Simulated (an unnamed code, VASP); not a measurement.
**MgGeSb2 in VASP and in the unnamed code**

File INCAR:

```
SYSTEM = MgGeSb2
PREC = Accurate
ENCUT = 600
EDIFF = 1E-6
ISMEAR = -1
SIGMA = 0.02
LREAL = .FALSE.
LASPH = .TRUE.
NELM = 120
ALGO = Normal
ISIF = 2
LWAVE = .FALSE.
LCHARG = .FALSE.
GGA = PE
NBANDS = 21
GGA_COMPAT = .FALSE.
```

The input KPOINTS:

```
Automatic mesh
0
G
  6 6 6
  0 0 0
```

The input POSCAR:

```
MgGeSb2
1.0
    2.3035546791      1.3299579141      7.5916502869
   -2.3035546791      1.3299579141      7.5916502869
    0.0000000000     -2.6599158281      7.5916502869
Mg Ge Sb
1 1 2
Direct
    1.0052006869      0.0052006869      0.0052006869
    0.4939006167      0.4939006167      0.4939006167
    0.3762122640      0.3762122640      0.3762122640
    0.8746864324      0.8746864324      0.8746864324
```

Input for the unnamed code:

```yaml
crystal:
  lattice:
    - [2.3035546791, 1.3299579141, 7.5916502869]
    - [-2.3035546791, 1.3299579141, 7.5916502869]
    - [0.0, -2.6599158281, 7.5916502869]
  atoms:
    - { symbol: Mg, position: [1.0052006869, 0.0052006869, 0.0052006869] }
    - { symbol: Ge, position: [0.4939006167, 0.4939006167, 0.4939006167] }
    - { symbol: Sb, position: [0.376212264, 0.376212264, 0.376212264] }
    - { symbol: Sb, position: [0.8746864324, 0.8746864324, 0.8746864324] }
kpoints:
  mp_grid: { grid: [6, 6, 6] }
hamiltonian:
  xc: pbe
scf:
  occupations: { method: fermi_dirac, width: 0.02 }
  n_extra_bands: 5
output:
  forces: true
  stress: true
  eigenvalues: true
```

Alike in both runs: task single point; functional PBE; k mesh 6 × 6 × 6; occupations fermi-dirac, width 0.02 eV; no spin polarisation.

|  | VASP | unnamed code |
| --- | --- | --- |
| version | VASP 6.6.1 | unnamed code |
| potentials or method | VASP PAW PBE potentials, release 64 (Mg, Ge_d, Sb) | plane waves, PAW |
| plane-wave cutoff (eV) | 600 | 420 |
| valence electrons in the cell | 26 | 54 |

The unnamed code gave:

| Quantity | Value |
| --- | --- |
| pressure (GPa) | -1.9 |
| traceless stress, the component that is largest in VASP (GPa) | -0.09 |
| rms of the force components (eV/Å) | 0.046 |

Question: Estimate VASP's values.

Answer: Pressure (GPa): -1.9; traceless stress, the component that is largest in VASP (GPa): -0.08; rms of the force components (eV/Å): 0.040.

Atom by atom the forces differ by 0.006 eV/Å (rms over components). VASP's potentials hold 26 valence electrons a cell and the unnamed code's 54, so a difference there can come from the potentials and not from the codes.

Spin-orbit coupling is off throughout.

Time and hardware:

|  | VASP | unnamed code |
| --- | --- | --- |
| wall time | not given | 7.2 s |
| run on | 1 core | 2 threads |
| processor | Intel Xeon 8259CL | Arm Neoverse V1 |
| launch command | `mpirun -np 1 vasp_std > vasp.out` | `dft run input.yaml --threads 2 --pin off --max-ram 2764MiB --backend cpu --events-out ev --progress --plain --runs-dir out` |

Each run was timed once on a shared host, so it is rough. A time includes anything else that the run computed. The unnamed code was a development build. These times show the scale of the cost.
